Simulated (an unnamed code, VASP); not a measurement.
# CuO in VASP and in the unnamed code

File INCAR:

```
SYSTEM = CuO
ALGO     = Normal         ! electronic algorithm
EDIFF    = 1E-6           ! SCF threshold, eV
ENCUT    = 600            ! plane-wave cutoff, eV
GGA      = PE             ! functional
GGA_COMPAT= .False.      
ISIF     = 2              ! what is computed and relaxed
ISMEAR   = 0              ! smearing method
ISPIN    = 2              ! spin polarisation
LASPH    = .True.         ! aspherical terms in the spheres
LCHARG   = .True.         ! write CHGCAR
LDAU     = .True.         ! DFT+U
LDAUJ    = 0 0          
LDAUL    = 2 -1           ! shell
LDAUPRINT= 1            
LDAUTYPE = 2            
LDAUU    = 2.74 0         ! U, eV
LELF     = .True.         ! ELF
LMAXMIX  = 4              ! l up to which the mixer works
LORBIT   = 11             ! projections on sites
LREAL    = .False.        ! projectors in reciprocal space
LVHAR    = .True.       
LWAVE    = .False.        ! write WAVECAR
MAGMOM   = 0.42 0.42 0.27 0.27 ! initial moments
NBANDS   = 29             ! bands
NELM     = 200            ! most SCF steps
PREC     = Accurate       ! precision mode
SIGMA    = 0.0337         ! smearing width, eV
```

Contents of KPOINTS:

```
k-points
0
Gamma
  6 6 4
  0 0 0
```

POSCAR

```
CuO
1.0
    2.0932558100      2.0932558100      0.0000000000
   -2.0932558100      2.0932558100      0.0000000000
    0.0000000000      0.0000000000      4.1865116200
Cu O
2 2
Direct
    0.0000000000      0.0000000000      0.0000000000
    0.5000000000      0.5000000000      0.5000000000
    0.0000000000      0.0000000000      0.5000000000
    0.5000000000      0.5000000000      0.0000000000
```

Input for the unnamed code:

```yaml
crystal:
  lattice:
    - [2.09325581, 2.09325581, 0.0]
    - [-2.09325581, 2.09325581, 0.0]
    - [0.0, 0.0, 4.18651162]
  atoms:
    - { symbol: Cu, position: [0.0, 0.0, 0.0] }
    - { symbol: Cu, position: [0.5, 0.5, 0.5] }
    - { symbol: O, position: [0.0, 0.0, 0.5] }
    - { symbol: O, position: [0.5, 0.5, 0.0] }
kpoints:
  mp_grid: { grid: [6, 6, 4], shift: [0, 0, 0] }
magnetization:
  spin_polarized: true
scf:
  occupations: { method: gaussian, width: 0.0337 }
hamiltonian:
  pseudopotentials: { kind: paw }
  xc: pbe
  hubbard:
    projectors: all-electron-ortho-atomic
    sites: [{ species: Cu, l: d, u_eff: 2.74 }]
basis:
  ecutwfc: 420
output:
  forces: true
  stress: true
  eigenvalues: true
```

Alike in both runs: task single point; functional PBE; k mesh 6 × 6 × 4; occupations gaussian, width 0.0337 eV; collinear spin; Hubbard terms Cu d U = 2.74 eV.

|  | VASP | unnamed code |
| --- | --- | --- |
| version | VASP 6.6.1 | unnamed code |
| potentials or method | VASP PAW PBE potentials, release 64 (Cu, O), cutoff 600 eV | PAW plane waves |
| valence electrons in the cell | 34 | 50 |

|  | VASP | unnamed code | unnamed code less VASP |
| --- | --- | --- | --- |
| gap on the k mesh at the Fermi level (eV) | none | none | - |
| pressure (GPa) | 6.6 | 10.0 | +3.36 |
| traceless stress, the component that is largest in VASP (GPa) | -2.38 | -2.05 | +0.327 |
| net moment per atom (μB) | 0.38 | 0.32 | -0.057 |
| size of the moment on the site where the two differ most (μB) | 0.47 | 0.39 | -0.080 |

Site moments also hang on the region over which each program counts them. The programs project onto different local orbitals, so the same U acts differently, and such runs can settle in different states. A gap of «none» marks a metal or a gap that the smearing closes. VASP's potentials hold 34 valence electrons a cell and the unnamed code's 50, so a difference there can come from the potentials and not from the codes. The unnamed code's warnings: filled band counts differ across k points, no starting moments.

The k mesh is coarse, so the values compare programs but aren't converged.

Cost of the runs:

- unnamed code: 5.8 s of wall time on 1 thread of an Intel Xeon Platinum 8559C (Emerald Rapids), started by `dft run input.yaml --threads 1 --pin off --max-ram 2560MiB --backend cpu --events-out ev --progress --plain --runs-dir out`.

Each time is that of a single run on a host shared with other jobs, which can slow it. A run may also have computed things that aren't shown. The unnamed code was a development build. These times show the scale of the cost.
